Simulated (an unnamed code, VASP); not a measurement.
**SiC: VASP beside the unnamed code**

```
Si C
1.0
     3.07577    0.00000    0.00000
    -1.53789    2.66370    0.00000
     0.00000    0.00000    5.02230
Si C
2 2
Direct
  0.33333 0.66667 0.00430
  0.66667 0.33333 0.50430
  0.33333 0.66667 0.38070
  0.66667 0.33333 0.88070
```

Change from the starting cell: z stretched by -0.5 %, x and y held, PAW files.

Alike in both runs: functional PBEsol; k mesh 8 × 8 × 6; no spin polarisation.

The unnamed code relaxed the structure, and its values are those at the end. VASP's run is a single point on that final structure, the one shown.

```csv
,VASP,unnamed code
version,VASP 6.6.1,unnamed code
potentials or method,"VASP PAW PBE potentials, release 64 (Si, C)","PAW with the unnamed code's default frozen-core files, scalar-relativistic"
plane-wave cutoff (eV),600,420
occupations,"gaussian, width 0.01 eV",fixed
valence electrons in the cell,16,16
```

The unnamed code gave:

- gap on the k mesh at the Fermi level (eV): 2.41
- pressure (GPa): 1.1

Question: Estimate VASP's values.

Answer: gap on the k mesh at the Fermi level (eV): 2.40; pressure (GPa): 1.4.

VASP's potentials were made for PBE, not for PBEsol.

How long it took:

- unnamed code: 3.6 s of wall time on 2 threads of an Arm Neoverse V1, started by `dft run input.yaml --threads 2 --pin off --max-ram 6144MiB --backend cpu --events-out ev --progress --plain --runs-dir out`.

Each run was timed once on a shared host, so it is rough. The unnamed code's time covers its whole relaxation, of 3 steps. The unnamed code was a development build.
